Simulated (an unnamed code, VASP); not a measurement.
## SnTe2: VASP beside the unnamed code

```
CELL_PARAMETERS angstrom
-3.09596 3.09596 4.82199
3.09596 -3.09596 4.82199
3.09596 3.09596 -4.82199
ATOMIC_POSITIONS crystal
Sn 0.75000 0.25000 0.50000
Sn 0.00000 0.00000 0.00000
Te 0.43472 0.93472 0.50000
Te 0.68472 0.68472 0.00000
Te 0.31528 0.31528 0.00000
Te 0.06528 0.56528 0.50000
```

Alike in both runs: task single point; functional r2SCAN; dispersion rVV10; k mesh 6 × 6 × 6; occupations fermi-dirac, width 0.03 eV; no spin polarisation.

|  | VASP | unnamed code |
| --- | --- | --- |
| version | VASP 6.6.1 | unnamed code |
| potentials or method | VASP PAW PBE potentials, release 64 (Sn_d, Te) | plane waves, PAW |
| plane-wave cutoff (eV) | 520 | 500 |
| valence electrons in the cell | 52 | 92 |

```tsv
	VASP	unnamed code	unnamed code less VASP
pressure (GPa)	0.2	0.0	-0.19
rms of the force components (eV/Å)	0.006	0.000	-0.0060
```

VASP's potentials were made for PBE, not for r2SCAN. Atom by atom the forces differ by 0.006 eV/Å (rms over components). VASP's potentials hold 52 valence electrons a cell and the unnamed code's 92, so a difference there can come from the potentials and not from the codes.

Neither program's run includes spin-orbit coupling.

Cost of the runs:

- unnamed code: 37 s of wall time on 2 threads of an Intel Xeon at 2.7 GHz, started by `dft run input.yaml --threads 2 --pin off --max-ram 2211MiB --backend cpu --events-out ev --progress --plain --runs-dir out`.

Each time is that of a single run on a host shared with other jobs, which can slow it. A time includes anything else that the run computed. The unnamed code was a development build.
